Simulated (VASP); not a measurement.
# CaF2 (Fm-3m) in VASP: notebook

Aim: see how the results for CaF2 move with the level of theory and the settings. Levels: BLYP, SVWN5, PBE+D4. Tasks: single point.

Everything below comes from runs of VASP 6.6.1. Logs are shortened: lines on timing, memory, paths and dates and some standing lists are left out, and cuts for length are marked.

### 1 The cell of the first run

It takes space group Fm-3m (No. 225, cubic). The conventional cell has a = 5.350 Å, b = 5.350 Å, c = 5.350 Å, α = 90.00°, β = 90.00°, γ = 90.00°. Within 3.1 Å of Ca (site symmetry m-3m) lie 8 F at 2.32 Å. Within 3.1 Å of F (site symmetry -43m) lie 4 Ca at 2.32 Å and 6 F at 2.68 Å.

### 2 Single point, BLYP

INCAR reads:

```
SYSTEM = CaF2
AGGAC    = 1.0          
AGGAX    = 1.0          
ALDAC    = 0.0          
ALDAX    = 1.0          
ALGO     = Normal         ! electronic algorithm
EDIFF    = 1E-6           ! SCF threshold, eV
ENCUT    = 600            ! plane-wave cutoff, eV
GGA      = B5             ! functional
GGA_COMPAT= .FALSE.      
ISIF     = 2              ! what is computed and relaxed
ISMEAR   = -1             ! smearing method
LASPH    = .TRUE.         ! aspherical terms in the spheres
LCHARG   = .FALSE.        ! write CHGCAR
LREAL    = .FALSE.        ! projectors in reciprocal space
LWAVE    = .FALSE.        ! write WAVECAR
NBANDS   = 19             ! bands
NELM     = 120            ! most SCF steps
PREC     = Accurate       ! precision mode
SIGMA    = 0.05           ! smearing width, eV
```

KPOINTS reads:

```
k-points
0
G
  8 8 8
  0 0 0
```

POSCAR reads:

```
CaF2
1.0
    0.0000000000      2.6752496629      2.6752496629
    2.6752496629      0.0000000000      2.6752496629
    2.6752496629      2.6752496629      0.0000000000
Ca F
1 2
Direct
    0.0000000000      0.0000000000      0.0000000000
    0.7500000000      0.7500000000      0.7500000000
    0.2500000000      0.2500000000      0.2500000000
```

Potentials or basis: VASP PAW PBE potentials, release 64 (Ca_sv, F).

On the command line:

```
$ cat potpaw_PBE.64/Ca_sv/POTCAR potpaw_PBE.64/F/POTCAR > POTCAR
$ mpirun -np 1 vasp_std > vasp.out
```

OUTCAR:

```text
SYSTEM = CaF2
   EDIFF = 1E-6
   ENCUT = 600
   GGA = B5
   ISIF = 2
   ISMEAR = -1
   LASPH = .TRUE.
   LREAL = .FALSE.
   NELM = 120
   PREC = Accurate

 ion  position               nearest neighbor table
   1  0.000  0.000  0.000-   2 2.32   2 2.32   2 2.32   2 2.32   3 2.32   3 2.32   3 2.32   3 2.32

   2  0.750  0.750  0.750-   1 2.32   1 2.32   1 2.32   1 2.32
   3  0.250  0.250  0.250-   1 2.32   1 2.32   1 2.32   1 2.32

  LATTYP: Found a face centered cubic cell.
 ALAT       =     5.3504993258

  Lattice vectors:

 A1 = (   0.0000000000,   2.6752496629,   2.6752496629)
 A2 = (   2.6752496629,   0.0000000000,   2.6752496629)
 A3 = (   2.6752496629,   2.6752496629,   0.0000000000)

Analysis of symmetry for initial positions (statically):
=====================================================================
 Subroutine PRICEL returns:
 Original cell was already a primitive cell.

 Routine SETGRP: Setting up the symmetry group for a
 face centered cubic supercell.

 Subroutine GETGRP returns: Found 48 space group operations
 (whereof 48 operations were pure point group operations)
 out of a pool of 48 trial point group operations.

The static configuration has the point symmetry O_h .

Analysis of symmetry for dynamics (positions and initial velocities):
=====================================================================
 Subroutine PRICEL returns:
 Original cell was already a primitive cell.

 Routine SETGRP: Setting up the symmetry group for a
 face centered cubic supercell.

 Subroutine GETGRP returns: Found 48 space group operations
 (whereof 48 operations were pure point group operations)
 out of a pool of 48 trial point group operations.

The dynamic configuration has the point symmetry O_h .

 Subroutine INISYM returns: Found 48 space group operations
 (whereof 48 operations are pure point group operations),
 and found     1 'primitive' translations

----------------------------------------------------------------------------------------

                                     Primitive cell

  volume of cell :      38.2933

  direct lattice vectors                    reciprocal lattice vectors
     0.000000000  2.675249663  2.675249663    -0.186898444  0.186898444  0.186898444
     2.675249663  0.000000000  2.675249663     0.186898444 -0.186898444  0.186898444
     2.675249663  2.675249663  0.000000000     0.186898444  0.186898444 -0.186898444

  length of vectors
     3.783374356  3.783374356  3.783374356     0.323717601  0.323717601  0.323717601
[... 82 lines left out ...]
   NELM   =    120;   NELMIN=  2; NELMDL= -5     # of ELM steps
   EDIFF  = 0.1E-05   stopping-criterion for ELM
   LREAL  =      F    real-space projection
   EDIFFG = 0.1E-04   stopping-criterion for IOM
   NSW    =      0    number of steps for IOM
   IBRION =     -1    ionic relax: 0-MD 1-quasi-New 2-CG
   NFREE  =      0    steps in history (QN), initial steepest desc. (CG)
   ISIF   =      2    stress and relaxation
   ISYM   =      2    0-nonsym 1-usesym 2-fastsym
   POTIM  = 0.5000    time-step for ionic-motion
   TEBEG  =    0.0;   TEEND  =   0.0 temperature during run
   PSTRESS=    0.0 pullay stress
   NELECT =      24.0000    total number of electrons
   NUPDOWN=      -1.0000    fix difference up-down
   EMIN   =  10.00;   EMAX   =-10.00  energy-range for DOS
   EFERMI =   0.00;   METHOD = LEGACY
   ISMEAR =    -1;   SIGMA  =   0.05  broadening in eV -4-tet -1-fermi 0-gaus
   EFERMI_NEDOS =   21; number of points for ismear=-14 and -15
   IALGO  =     38    algorithm
   IMIX   =      4    mixing-type and parameters
     AMIX     =   0.40;   BMIX     =  1.00
     AMIX_MAG =   1.60;   BMIX_MAG =  1.00
  volume/ion in A,a.u.               =      12.76        86.14
  Fermi-wavevector in a.u.,A,eV,Ry     =   1.400998  2.647503 26.705462  1.962796
  Thomas-Fermi vector in A             =   2.523903
   LORBIT       =      0    0 simple, 1 ext, 2 COOP (PROOUT), +10 PAW based schemes
   GGA     = B5    functional components
   LHFCALC =     F    Hartree Fock is set to
   AEXX    =    0.0000 exact exchange contribution
   IVDW    =     0    specifies the selected vdW correction
   LEPSILON=     F    determine dielectric tensor
   LRPA    =     F    only Hartree local field effects (RPA)
 non-spin polarized calculation
  energy-cutoff  :      600.00
  volume of cell :       38.29
 maximum number of plane-waves:      1303
   NGX = 15   NGY = 15   NGZ = 15

 number of electron      23.9999990 magnetization

 Free energy of the ion-electron system (eV)
  ---------------------------------------------------
  ext. energy  EPLUGINS =         0.00000000
  ---------------------------------------------------
  free energy    TOTEN  =       -16.86487066 eV

  energy without entropy =      -16.86487066  energy(sigma->0) =      -16.86487066

 E-fermi :   0.6436     XC(G=0):  -9.6950

 val. band max:       -0.4499341080   @ k =   0.5000   0.5000   0.0000
 cond. band min:       7.3351765773   @ k =   0.0000   0.0000   0.0000
 fundamental gap:      7.7851106853
 Fermi energy:         0.6435568794

 k-point     1 :       0.0000    0.0000    0.0000
  band No.  band energies     occupation
      1     -36.0347      2.00000
      2     -20.4067      2.00000
      3     -19.5337      2.00000
      4     -17.0679      2.00000
      5     -17.0679      2.00000
      6     -17.0679      2.00000
[... 505 lines left out ...]
      6     -16.5961      2.00000
[... 11 lines left out ...]
     18      12.5926      0.00000
     19      14.5515      0.00000

 [... further k-points ...]

------------------------ aborting loop because EDIFF is reached ----------------------------------------

  FORCE on cell =-STRESS in cart. coord.  units (eV):
  Direction    XX          YY          ZZ          XY          YZ          ZX
  --------------------------------------------------------------------------------------
  -------------------------------------------------------------------------------------
  Total        2.6330603      2.6330603      2.6330603      0.0000000      0.0000000      0.0000000
  in kB      110.1662179    110.1662179    110.1662179      0.0000000      0.0000000      0.0000000
  external PRESSURE =     110.1662179 kB  Pullay stress =       0.0000000 kB

 VOLUME and BASIS-vectors are now :
 -----------------------------------------------------------------------------
  energy-cutoff  :      600.00
  volume of cell :       38.29
      direct lattice vectors                 reciprocal lattice vectors
     0.000000000  2.675249663  2.675249663    -0.186898444  0.186898444  0.186898444
     2.675249663  0.000000000  2.675249663     0.186898444 -0.186898444  0.186898444
     2.675249663  2.675249663  0.000000000     0.186898444  0.186898444 -0.186898444

 POSITION                                       TOTAL-FORCE (eV/Angst)
 -----------------------------------------------------------------------------------
      0.00000      0.00000      0.00000        -0.000000     -0.000000     -0.000000
      4.01287      4.01287      4.01287        -0.000000     -0.000000      0.000000
      1.33762      1.33762      1.33762         0.000000      0.000000     -0.000000
 -----------------------------------------------------------------------------------
    total drift:                                0.000000     -0.000000      0.000000

  FREE ENERGIE OF THE ION-ELECTRON SYSTEM (eV)
  ---------------------------------------------------
  free  energy   TOTEN  =       -16.8648706584 eV

  energy  without entropy=      -16.8648706584  energy(sigma->0) =      -16.86487066
```

Run time: 60 s. Hardware: 1 thread of Intel Xeon 8259CL, shared host; peak memory 0.18 GiB.

Results:

```
Free energy            : -16.8649 eV
Pressure               : 11.0 GPa
Band gap on the k mesh : 7.79 eV (least direct gap 8.05 eV)
```

Caveat: the cell stands under pressure; the PAW data sets were made with another functional, which shifts forces and pressure a little. A k mesh can miss the band edges.

### 3 Single point, BLYP

This run uses another cell than the first one, of 13.04 Å³/atom.

INCAR reads:

```
AGGAC = 1.0 ; AGGAX = 1.0
ALDAC = 0.0 ; ALDAX = 1.0
ALGO = Normal ; EDIFF = 1E-6
ENCUT = 600 ; GGA = B5
GGA_COMPAT = False ; ISIF = 2
ISMEAR = -1 ; LASPH = True
LCHARG = True ; LELF = True
LREAL = False ; LVHAR = True
LWAVE = False ; NBANDS = 19
NELM = 120 ; PREC = Accurate
SIGMA = 0.05
```

KPOINTS reads:

```
k-points
0
Gamma
  8 8 8
```

POSCAR reads:

```
CaF2
1.0
    0.0000000000      2.6940900700      2.6940900700
    2.6940900700      0.0000000000      2.6940900700
    2.6940900700      2.6940900700      0.0000000000
Ca F
1 2
Direct
    0.0000000000      0.0000000000      0.0000000000
    0.7500000000      0.7500000000      0.7500000000
    0.2500000000      0.2500000000      0.2500000000
```

Potentials or basis: VASP PAW PBE potentials, release 64 (Ca_sv, F).

On the command line:

```
$ cat potpaw_PBE.64/Ca_sv/POTCAR potpaw_PBE.64/F/POTCAR > POTCAR
$ mpirun -np 1 vasp_std > vasp.out
```

OUTCAR:

```text
EDIFF = 1E-6
   ENCUT = 600
   GGA = B5
   ISIF = 2
   ISMEAR = -1
   LASPH = True
   LREAL = False
   NELM = 120
   PREC = Accurate

 ion  position               nearest neighbor table
   1  0.000  0.000  0.000-   2 2.33   3 2.33   2 2.33   2 2.33   2 2.33   3 2.33   3 2.33   3 2.33

   2  0.750  0.750  0.750-   1 2.33   1 2.33   1 2.33   1 2.33
   3  0.250  0.250  0.250-   1 2.33   1 2.33   1 2.33   1 2.33

  LATTYP: Found a face centered cubic cell.
 ALAT       =     5.3881801400

  Lattice vectors:

 A1 = (   0.0000000000,   2.6940900700,   2.6940900700)
 A2 = (   2.6940900700,   0.0000000000,   2.6940900700)
 A3 = (   2.6940900700,   2.6940900700,   0.0000000000)

Analysis of symmetry for initial positions (statically):
=====================================================================
 Subroutine PRICEL returns:
 Original cell was already a primitive cell.

 Routine SETGRP: Setting up the symmetry group for a
 face centered cubic supercell.

 Subroutine GETGRP returns: Found 48 space group operations
 (whereof 48 operations were pure point group operations)
[... 162 lines left out ...]

  energy without entropy =      -16.91638002  energy(sigma->0) =      -16.91638002

 E-fermi :   0.5599     XC(G=0):  -9.5941

 val. band max:       -0.5733760155   @ k =   0.5000   0.5000   0.0000
 cond. band min:       7.0780640794   @ k =   0.0000   0.0000   0.0000
 fundamental gap:      7.6514400948
 Fermi energy:         0.5598818861

 k-point     1 :       0.0000    0.0000    0.0000
  band No.  band energies     occupation
      1     -36.2539      2.00000
      2     -20.4762      2.00000
      3     -19.6369      2.00000
      4     -17.2891      2.00000
      5     -17.2891      2.00000
      6     -17.2891      2.00000
[... 505 lines left out ...]
      6     -16.8352      2.00000
[... 11 lines left out ...]
     18      12.3169      0.00000
     19      14.1611      0.00000

 [... further k-points ...]

------------------------ aborting loop because EDIFF is reached ----------------------------------------

  FORCE on cell =-STRESS in cart. coord.  units (eV):
  Direction    XX          YY          ZZ          XY          YZ          ZX
  --------------------------------------------------------------------------------------
  -------------------------------------------------------------------------------------
  Total        2.0823836      2.0823836      2.0823836      0.0000000      0.0000000      0.0000000
  in kB       85.3109911     85.3109911     85.3109911      0.0000000      0.0000000      0.0000000
  external PRESSURE =      85.3109911 kB  Pullay stress =       0.0000000 kB

 VOLUME and BASIS-vectors are now :
 -----------------------------------------------------------------------------
  energy-cutoff  :      600.00
  volume of cell :       39.11
      direct lattice vectors                 reciprocal lattice vectors
     0.000000000  2.694090070  2.694090070    -0.185591419  0.185591419  0.185591419
     2.694090070  0.000000000  2.694090070     0.185591419 -0.185591419  0.185591419
     2.694090070  2.694090070  0.000000000     0.185591419  0.185591419 -0.185591419

 POSITION                                       TOTAL-FORCE (eV/Angst)
 -----------------------------------------------------------------------------------
      0.00000      0.00000      0.00000        -0.000000      0.000000      0.000000
      4.04114      4.04114      4.04114        -0.000000     -0.000000     -0.000000
      1.34705      1.34705      1.34705         0.000000      0.000000      0.000000
 -----------------------------------------------------------------------------------
    total drift:                                0.000000     -0.000000      0.000000

  FREE ENERGIE OF THE ION-ELECTRON SYSTEM (eV)
  ---------------------------------------------------
  free  energy   TOTEN  =       -16.9163800240 eV

  energy  without entropy=      -16.9163800240  energy(sigma->0) =      -16.91638002
```

stdout:

```text
POSCAR found type information on POSCAR CaF
 POSCAR found :  2 types and       3 ions
 scaLAPACK will be used
 -----------------------------------------------------------------------------
|                                                                             |
|                                                                             |
|     You enforced a specific xc type in the INCAR file but a different       |
|     I HOPE YOU KNOW WHAT YOU ARE DOING!                                     |
|                                                                             |
 -----------------------------------------------------------------------------

 LDA part: xc-table for (Slater(with rela. corr.)+VWN5), standard interpolation
 POSCAR, INCAR and KPOINTS ok, starting setup
 FFT: planning ... GRIDC
 FFT: planning ... GRID_SOFT
 FFT: planning ... GRID
 WAVECAR not read
 entering main loop
```

It took 58 s on 1 thread of Intel Xeon 8259CL, shared host; peak memory 0.18 GiB.

What came out:

- Free energy: -16.9164 eV
- Pressure: 8.5 GPa
- Band gap on the k mesh: 7.65 eV (least direct gap 7.91 eV)

Caveat: the cell stands under pressure; the PAW data sets were made with another functional, which shifts forces and pressure a little.

### 4 Single point, SVWN5

INCAR reads:

```
ALGO = Normal
EDIFF = 1E-6
ENCUT = 600
GGA = VW
GGA_COMPAT = False
ISIF = 2
ISMEAR = -1
LASPH = True
LCHARG = False
LREAL = False
LWAVE = False
NBANDS = 19
NELM = 120
PREC = Accurate
SIGMA = 0.05
```

KPOINTS is that of step 3.

POSCAR reads:

```
CaF2
1.0
    0.0000000000      2.6752496629      2.6752496629
    2.6752496629      0.0000000000      2.6752496629
    2.6752496629      2.6752496629      0.0000000000
Ca F
1 2
Direct
    0.0000000000      0.0000000000      0.0000000000
    0.7500000000      0.7500000000      0.7500000000
    0.2500000000      0.2500000000      0.2500000000
```

On the command line:

```
$ cat potpaw_PBE.64/Ca_sv/POTCAR potpaw_PBE.64/F/POTCAR > POTCAR
$ mpirun -np 1 vasp_std > vasp.out
```

Run time: 41 s. Hardware: 1 thread of Intel Xeon 8259CL, shared host; peak memory 0.16 GiB.

Results (log left out):

| Property | Result |
| --- | --- |
| Free energy | -19.0655 eV |
| Pressure | -1.1 GPa |
| Band gap on the k mesh | 7.28 eV (least direct gap 7.55 eV) |

Levels at points of the mesh, in eV from the valence-band top:
| k point | band 10 | band 11 | band 12 | band 13 | band 14 | band 15 |
| --- | --- | --- | --- | --- | --- | --- |
| (0.00, 0.00, 0.00) | -0.27 | -0.27 | -0.27 | 7.28 | 9.26 | 9.26 |
| (0.50, 0.00, 0.00) | -1.35 | -0.89 | -0.89 | 9.52 | 9.52 | 10.06 |
| (0.50, 0.50, 0.00) | -0.42 | -0.42 | 0.00 | 8.03 | 9.78 | 10.34 |

Caveat: the PAW data sets were made with another functional, which shifts forces and pressure a little. A k mesh can miss the band edges.

### 5 Single point, SVWN5

This run uses another cell than the first one, of 13.04 Å³/atom.

INCAR reads:

```
PREC = Accurate ; ENCUT = 600
EDIFF = 1E-6 ; ISMEAR = -1
SIGMA = 0.05 ; LREAL = F
LASPH = T ; NELM = 120
ALGO = Normal ; ISIF = 2
LWAVE = F ; LCHARG = F
GGA = VW ; NBANDS = 19
GGA_COMPAT = F
```

KPOINTS reads:

```
regular mesh
0
Gamma
  8 8 8
```

POSCAR reads:

```
CaF2
1.0
    0.0000000000      2.6940900700      2.6940900700
    2.6940900700      0.0000000000      2.6940900700
    2.6940900700      2.6940900700      0.0000000000
Ca F
1 2
Direct
    0.0000000000      0.0000000000      0.0000000000
    0.7500000000      0.7500000000      0.7500000000
    0.2500000000      0.2500000000      0.2500000000
```

On the command line:

```
$ cat potpaw_PBE.64/Ca_sv/POTCAR potpaw_PBE.64/F/POTCAR > POTCAR
$ mpirun -np 1 vasp_std > vasp.out
```

Run time: 46 s. Hardware: 1 thread of Intel Xeon 8259CL, shared host; peak memory 0.16 GiB.

The run converged. Its results:

* Free energy: -19.0569 eV
* Pressure: -3.0 GPa
* Band gap on the k mesh: 7.15 eV (least direct gap 7.42 eV)

Levels at points of the mesh, in eV from the valence-band top:
```csv
k point,band 9,band 10,band 11,band 12,band 13,band 14,band 15,band 16
"(0.00, 0.00, 0.00)",-2.30,-0.27,-0.27,-0.27,7.15,9.19,9.19,11.51
"(0.50, 0.00, 0.00)",-1.38,-1.33,-0.88,-0.88,9.43,9.43,9.92,10.51
"(0.50, 0.50, 0.00)",-1.74,-0.40,-0.40,0.00,7.98,9.66,10.23,11.10
```

Caveat: the cell stands under tension; the PAW data sets were made with another functional, which shifts forces and pressure a little. A k mesh can miss the band edges.

[end of part 1 of 2]
